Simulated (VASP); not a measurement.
# Be (Fd-3m) in VASP: further runs

Be is run at these levels: PBE; tasks: electric field gradients.

Program: VASP 6.6.1. These are calculated values, not measurements. Logs are shortened: lines on timing, memory, paths and dates and some standing lists are left out, and cuts for length are marked.

## 1. The cell of the first run

The structure is cubic, space group Fd-3m (No. 227). Conventional cell: a = 4.897 Å, b = 4.897 Å, c = 4.897 Å, α = 90.00°, β = 90.00°, γ = 90.00°. Be (site symmetry -43m) has 4 Be at 2.12 Å within 2.8 Å.

## 2. Electric field gradients, PBE

INCAR

```
SYSTEM = Be
PREC = Accurate ; ENCUT = 520
EDIFF = 1E-8 ; ISMEAR = -1
SIGMA = 0.08 ; LREAL = .False.
LASPH = .True. ; NELM = 100
ALGO = Normal ; ISIF = 2
LWAVE = .False. ; LCHARG = .False.
GGA = PE ; LEFG = .True.
NBANDS = 9
```

KPOINTS

```
Automatic mesh
0
Gamma
  13 13 13
  0 0 0
```

POSCAR

```
Be
1.0
    0.0000000000      2.4484606479      2.4484606479
    2.4484606479      0.0000000000      2.4484606479
    2.4484606479      2.4484606479      0.0000000000
Be
2
Direct
    0.0000000000      0.0000000000      0.0000000000
    0.2500000000      0.2500000000      0.2500000000
```

Potentials or basis: VASP PAW PBE potentials, release 64 (Be).

Started as:

```
> cat potpaw_PBE.64/Be/POTCAR > POTCAR
> mpirun -np 1 vasp_std > vasp.out
```

OUTCAR:

```text
SYSTEM = Be
   PREC = Accurate
   ENCUT = 520
   EDIFF = 1E-8
   ISMEAR = -1
   LREAL = .False.
   LASPH = .True.
   NELM = 100
   ISIF = 2
   GGA = PE

 ion  position               nearest neighbor table
   1  0.000  0.000  0.000-   2 2.12   2 2.12   2 2.12   2 2.12
   2  0.250  0.250  0.250-   1 2.12   1 2.12   1 2.12   1 2.12

  LATTYP: Found a face centered cubic cell.
 ALAT       =     4.8969212958

  Lattice vectors:

 A1 = (   0.0000000000,   2.4484606479,   2.4484606479)
 A2 = (   2.4484606479,   0.0000000000,   2.4484606479)
 A3 = (   2.4484606479,   2.4484606479,   0.0000000000)

Analysis of symmetry for initial positions (statically):
=====================================================================
 Subroutine PRICEL returns:
 Original cell was already a primitive cell.

 Routine SETGRP: Setting up the symmetry group for a
 face centered cubic supercell.

 Subroutine GETGRP returns: Found 48 space group operations
 (whereof 24 operations were pure point group operations)
 out of a pool of 48 trial point group operations.

The static configuration has the point symmetry T_d .
 The point group associated with its full space group is O_h .

Analysis of symmetry for dynamics (positions and initial velocities):
=====================================================================
 Subroutine PRICEL returns:
 Original cell was already a primitive cell.

 Routine SETGRP: Setting up the symmetry group for a
 face centered cubic supercell.

 Subroutine GETGRP returns: Found 48 space group operations
 (whereof 24 operations were pure point group operations)
 out of a pool of 48 trial point group operations.

The dynamic configuration has the point symmetry T_d .
 The point group associated with its full space group is O_h .

 Subroutine INISYM returns: Found 48 space group operations
 (whereof 24 operations are pure point group operations),
 and found     1 'primitive' translations

----------------------------------------------------------------------------------------

                                     Primitive cell

  volume of cell :      29.3568

[... 130 lines left out ...]
  ext. energy  EPLUGINS =         0.00000000
  ---------------------------------------------------
  free energy    TOTEN  =        -4.27546689 eV

  energy without entropy =       -4.25813037  energy(sigma->0) =       -4.26679863

 E-fermi :   1.7666     XC(G=0):  -8.5480

 val. band max:        1.7570293090   @ k =  -0.4615   0.3846   0.1538
 cond. band min:       1.7838532182   @ k =  -0.3846   0.3077   0.0769
 fundamental gap:      0.0268239093
 Fermi energy:         1.7666061578

 k-point     1 :       0.0000    0.0000    0.0000
  band No.  band energies     occupation
      1      -5.5061      2.00000
      2       6.5510      0.00000
      3       6.5510      0.00000
      4       6.5510      0.00000
      5       9.0830      0.00000
      6       9.0830      0.00000
      7       9.0830      0.00000
      8      15.8004      0.00000
      9      16.1586      0.00000
[... 265 lines left out ...]
 k-point    24 :       0.4615    0.1538    0.0000
  band No.  band energies     occupation
      1      -2.6890      2.00000
      2      -0.1099      2.00000
      3       3.9065      0.00000
      4       4.0336      0.00000
      5       9.3672      0.00000
      6      11.8368      0.00000
      7      12.6637      0.00000
      8      13.9753      0.00000
      9      16.9006      0.00000

 [... further k-points ...]

------------------------ aborting loop because EDIFF is reached ----------------------------------------

  FORCE on cell =-STRESS in cart. coord.  units (eV):
  Direction    XX          YY          ZZ          XY          YZ          ZX
  --------------------------------------------------------------------------------------
  -------------------------------------------------------------------------------------
  Total        0.0040410      0.0040410      0.0040410     -0.0000000     -0.0000000      0.0000000
  in kB        0.2205407      0.2205407      0.2205407     -0.0000000     -0.0000000      0.0000000
  external PRESSURE =       0.2205407 kB  Pullay stress =       0.0000000 kB

 VOLUME and BASIS-vectors are now :
 -----------------------------------------------------------------------------
  energy-cutoff  :      520.00
  volume of cell :       29.36
      direct lattice vectors                 reciprocal lattice vectors
     0.000000000  2.448460648  2.448460648    -0.204209939  0.204209939  0.204209939
     2.448460648  0.000000000  2.448460648     0.204209939 -0.204209939  0.204209939
     2.448460648  2.448460648  0.000000000     0.204209939  0.204209939 -0.204209939

 POSITION                                       TOTAL-FORCE (eV/Angst)
 -----------------------------------------------------------------------------------
      0.00000      0.00000      0.00000        -0.000000      0.000000      0.000000
      1.22423      1.22423      1.22423         0.000000     -0.000000     -0.000000
 -----------------------------------------------------------------------------------
    total drift:                                0.000000      0.000000      0.000000

  FREE ENERGIE OF THE ION-ELECTRON SYSTEM (eV)
  ---------------------------------------------------
  free  energy   TOTEN  =        -4.2754668943 eV

  energy  without entropy=       -4.2581303679  energy(sigma->0) =       -4.26679863

 Electric field gradients (V/A^2)
---------------------------------------------------------------------
 ion       V_xx      V_yy      V_zz      V_xy      V_xz      V_yz
---------------------------------------------------------------------
   1      -0.000     0.000    -0.000     0.000     0.000     0.000
   2      -0.000     0.000    -0.000     0.000     0.000     0.000
---------------------------------------------------------------------

 Electric field gradients after diagonalization (V/A^2)
 (convention: |V_zz| > |V_xx| > |V_yy|)
----------------------------------------------------------------------
 ion       V_xx      V_yy      V_zz     asymmetry (V_yy - V_xx)/ V_zz
----------------------------------------------------------------------
   1      -0.000    -0.000     0.000       0.000
   2      -0.000    -0.000     0.000       0.000
----------------------------------------------------------------------

           NMR quadrupolar parameters

 Cq : quadrupolar parameter    Cq=e*Q*V_zz/h
 eta: asymmetry parameters     (V_yy - V_xx)/ V_zz
 Q  : nuclear electric quadrupole moment in mb (millibarn)
----------------------------------------------------------------------
 ion       Cq(MHz)       eta       Q (mb)
----------------------------------------------------------------------
   1       0.000       0.000       1.000
   2       0.000       0.000       1.000
----------------------------------------------------------------------
```

stdout:

```text
POSCAR found type information on POSCAR Be
 POSCAR found :  1 types and       2 ions
 scaLAPACK will be used
 LDA part: xc-table for (Slater+PW92), standard interpolation
 POSCAR, INCAR and KPOINTS ok, starting setup
 FFT: planning ... GRIDC
 FFT: planning ... GRID_SOFT
 FFT: planning ... GRID
 WAVECAR not read
 entering main loop
ion   1

ion   2
```

Wall time 45 s (1 thread of AMD EPYC 7R13, shared host); peak memory 0.13 GiB.

Results:

```
Free energy            : -4.2755 eV
Pressure               : 0.0 GPa
Band gap on the k mesh : zero (band 2 reaches 6.55 eV, above the bottom of band 3 at 0.45 eV)
```

Levels at points of the mesh, in eV from the Fermi level:
```tsv
k point	band 1	band 2	band 3	band 4	band 5
(0.00, 0.00, 0.00)	-7.27	4.78	4.78	4.78	7.32
```

Caveat: without QUAD_EFG the Cq values of the log hold for a quadrupole moment of 1 mb, not for the nuclei.

## 3. Electric field gradients, PBE (volume scaled by 0.98)

INCAR

```
SYSTEM = Be
PREC = Accurate
ENCUT = 520
EDIFF = 1E-8
ISMEAR = -1
SIGMA = 0.08
LREAL = .FALSE.
LASPH = .TRUE.
NELM = 80
ALGO = Normal
ISIF = 2
LWAVE = .FALSE.
LCHARG = .FALSE.
GGA = PE
LEFG = .TRUE.
NBANDS = 9
```

KPOINTS

```
regular mesh
0
G
  13 13 13
  0 0 0
```

POSCAR

```
Be
1.0
    0.0000000000      2.4320275310      2.4320275310
    2.4320275310      0.0000000000      2.4320275310
    2.4320275310      2.4320275310      0.0000000000
Be
2
Direct
    0.0000000000      0.0000000000      0.0000000000
    0.2500000000      0.2500000000      0.2500000000
```

Potentials or basis: VASP PAW PBE potentials, release 64 (Be).

Started as:

```
> cat potpaw_PBE.64/Be/POTCAR > POTCAR
> mpirun -np 1 vasp_std > vasp.out
```

OUTCAR:

```text
SYSTEM = Be
   PREC = Accurate
   ENCUT = 520
   EDIFF = 1E-8
   ISMEAR = -1
   LREAL = .FALSE.
   LASPH = .TRUE.
   NELM = 80
   ISIF = 2
   GGA = PE

 ion  position               nearest neighbor table
   1  0.000  0.000  0.000-   2 2.11   2 2.11   2 2.11   2 2.11
   2  0.250  0.250  0.250-   1 2.11   1 2.11   1 2.11   1 2.11

  LATTYP: Found a face centered cubic cell.
 ALAT       =     4.8640550620

  Lattice vectors:

 A1 = (   0.0000000000,   2.4320275310,   2.4320275310)
 A2 = (   2.4320275310,   0.0000000000,   2.4320275310)
 A3 = (   2.4320275310,   2.4320275310,   0.0000000000)

Analysis of symmetry for initial positions (statically):
=====================================================================
 Subroutine PRICEL returns:
 Original cell was already a primitive cell.

 Routine SETGRP: Setting up the symmetry group for a
 face centered cubic supercell.

 Subroutine GETGRP returns: Found 48 space group operations
[... 477 lines left out ...]
  volume of cell :       28.77
      direct lattice vectors                 reciprocal lattice vectors
     0.000000000  2.432027531  2.432027531    -0.205589778  0.205589778  0.205589778
     2.432027531  0.000000000  2.432027531     0.205589778 -0.205589778  0.205589778
     2.432027531  2.432027531  0.000000000     0.205589778  0.205589778 -0.205589778

 POSITION                                       TOTAL-FORCE (eV/Angst)
 -----------------------------------------------------------------------------------
      0.00000      0.00000      0.00000         0.000000     -0.000000      0.000000
      1.21601      1.21601      1.21601         0.000000      0.000000      0.000000
 -----------------------------------------------------------------------------------
    total drift:                                0.000000      0.000000     -0.000000

  FREE ENERGIE OF THE ION-ELECTRON SYSTEM (eV)
  ---------------------------------------------------
  free  energy   TOTEN  =        -4.2737152154 eV

  energy  without entropy=       -4.2566617255  energy(sigma->0) =       -4.26518847

 Electric field gradients (V/A^2)
---------------------------------------------------------------------
 ion       V_xx      V_yy      V_zz      V_xy      V_xz      V_yz
---------------------------------------------------------------------
   1      -0.000     0.000     0.000    -0.000    -0.000    -0.000
   2      -0.000     0.000    -0.000    -0.000    -0.000    -0.000
---------------------------------------------------------------------

 Electric field gradients after diagonalization (V/A^2)
 (convention: |V_zz| > |V_xx| > |V_yy|)
----------------------------------------------------------------------
 ion       V_xx      V_yy      V_zz     asymmetry (V_yy - V_xx)/ V_zz
----------------------------------------------------------------------
   1       0.000     0.000    -0.000       0.000
   2       0.000     0.000    -0.000       0.000
----------------------------------------------------------------------

           NMR quadrupolar parameters

 Cq : quadrupolar parameter    Cq=e*Q*V_zz/h
 eta: asymmetry parameters     (V_yy - V_xx)/ V_zz
 Q  : nuclear electric quadrupole moment in mb (millibarn)
----------------------------------------------------------------------
 ion       Cq(MHz)       eta       Q (mb)
----------------------------------------------------------------------
   1      -0.000       0.000       1.000
   2      -0.000       0.000       1.000
----------------------------------------------------------------------
```

OSZICAR:

```text
N       E                     dE             d eps       ncg     rms          rms(c)
DAV:   1    -0.638821348677E+00   -0.63882E+00   -0.16319E+03  1512   0.341E+02
DAV:   2    -0.425164183715E+01   -0.36128E+01   -0.34376E+01  2244   0.407E+01
DAV:   3    -0.430970666571E+01   -0.58065E-01   -0.57847E-01  1873   0.386E+00
DAV:   4    -0.430981487950E+01   -0.10821E-03   -0.10821E-03  2147   0.164E-01
DAV:   5    -0.430981497831E+01   -0.98816E-07   -0.98757E-07  1846   0.366E-03    0.842E-01
DAV:   6    -0.428440144606E+01    0.25414E-01   -0.75783E-03  2151   0.555E-01    0.507E-01
DAV:   7    -0.427370095940E+01    0.10700E-01   -0.11639E-02  2195   0.659E-01    0.286E-02
DAV:   8    -0.427371960546E+01   -0.18646E-04   -0.11696E-04  1759   0.643E-02    0.968E-03
DAV:   9    -0.427371547511E+01    0.41303E-05   -0.10170E-05  1725   0.240E-02    0.216E-03
DAV:  10    -0.427371522456E+01    0.25055E-06   -0.20187E-07  1983   0.337E-03    0.453E-04
DAV:  11    -0.427371521545E+01    0.91109E-08   -0.19450E-08  1879   0.754E-04
   1 F= -.42737152E+01 E0= -.42651885E+01  d E =-.170535E-01
```

stdout:

```text
POSCAR found type information on POSCAR Be
 POSCAR found :  1 types and       2 ions
 scaLAPACK will be used
 LDA part: xc-table for (Slater+PW92), standard interpolation
 POSCAR, INCAR and KPOINTS ok, starting setup
 FFT: planning ... GRIDC
 FFT: planning ... GRID_SOFT
 FFT: planning ... GRID
 WAVECAR not read
 entering main loop
ion   1

ion   2
```

It took 44 s on 1 thread of AMD EPYC 7R13, shared host; peak memory 0.13 GiB.

Results:

| Property | Result |
| --- | --- |
| Free energy | -4.2737 eV |
| Pressure | 0.9 GPa |
| Band gap on the k mesh | zero (band 2 reaches 6.73 eV, above the bottom of band 3 at 0.52 eV) |

Caveat: without QUAD_EFG the Cq values of the log hold for a quadrupole moment of 1 mb, not for the nuclei.

(Part 1 of 2 ends here.)
